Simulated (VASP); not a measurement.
A run of VASP 6.6.1 is set up as follows.

The input INCAR:

```
PREC = Accurate
ENCUT = 520
EDIFF = 1E-6
ISMEAR = 0
SIGMA = 0.04
LREAL = F
LASPH = T
NELM = 120
ALGO = Normal
ISIF = 2
LWAVE = F
LCHARG = F
LDIPOL = T
IDIPOL = 3
DIPOL = 0.5 0.5 0.654
GGA = PS
NBANDS = 16
GGA_COMPAT = F
NELMDL = -8
```

Contents of KPOINTS:

```
regular mesh
0
Gamma
  12 12 1
```

POSCAR

```
GaN
1.0
    3.2384901251      0.0000000000      0.0000000000
   -1.6192450626      2.8046147182      0.0000000000
    0.0000000000      0.0000000000     21.5600000000
Ga N
1 1
Direct
    0.3333333333      0.6666666667      0.6542400083
    0.0000000000      0.0000000000      0.6546255192
```

Potentials or basis: VASP PAW PBE potentials, release 64 (Ga_d, N).

Run with:

```console
$ cat potpaw_PBE.64/Ga_d/POTCAR potpaw_PBE.64/N/POTCAR > POTCAR
$ mpirun -np 1 vasp_std > vasp.out
```

Problem. What does it give for the largest force?

Solution. 0.033 eV/Å.

Problem. What does it give for the band gap on the k mesh?

Solution. 2.02 eV (least direct gap 2.40 eV).

Forces in eV/Å, atoms in the order of the input:
```
Ga   0.000  0.000  0.033
N    0.000  0.000 -0.033
```

Caveat: the PAW data sets were made with another functional, which shifts forces and pressure a little.

Run time: the PBEsol single point behind this (2 atoms in its input) took 61 s of wall time on one MPI rank of Intel Xeon Platinum 8488C (Sapphire Rapids). The host was shared with other jobs, which can slow a run.
